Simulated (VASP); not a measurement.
Runs of VASP 6.6.1 on AlP. The structure is that of space group P-6m2 (No. 187), or close to it. The cells are those of the table. 

```csv
cell,gap on the mesh (eV)
"a = 3.681, b = 3.681, c = 28.000 Å, angles 90.0, 90.0, 120.0°, 2 atoms",2.78
"a = 4.060, b = 4.060, c = 28.000 Å, angles 90.0, 90.0, 120.0°, 2 atoms",1.63
"a = 3.934, b = 3.934, c = 28.000 Å, angles 90.0, 90.0, 120.0°, 2 atoms",(a)
"a = 3.997, b = 3.997, c = 28.000 Å, angles 90.0, 90.0, 120.0°, 2 atoms",1.99
```

Alike in all rows: task single point; level PBE+D3(BJ); potentials or basis VASP PAW PBE potentials, release 64 (Al, P); no spin polarisation; k mesh 9 × 9 × 1; cutoff (eV) 400; smearing gaussian 0.02 eV.

Question: Estimate the missing entries.

Answer: (a) 2.35.

A k mesh can miss the band edges.

Cost: 4 timed runs behind this (PBE+D3(BJ) single point; inputs of 2 atoms) needed 55 s to 2.7 min of wall time each, on one MPI rank of Intel Xeon (Emerald Rapids) or Intel Xeon 8481C. The hosts were shared, so the times are rough.
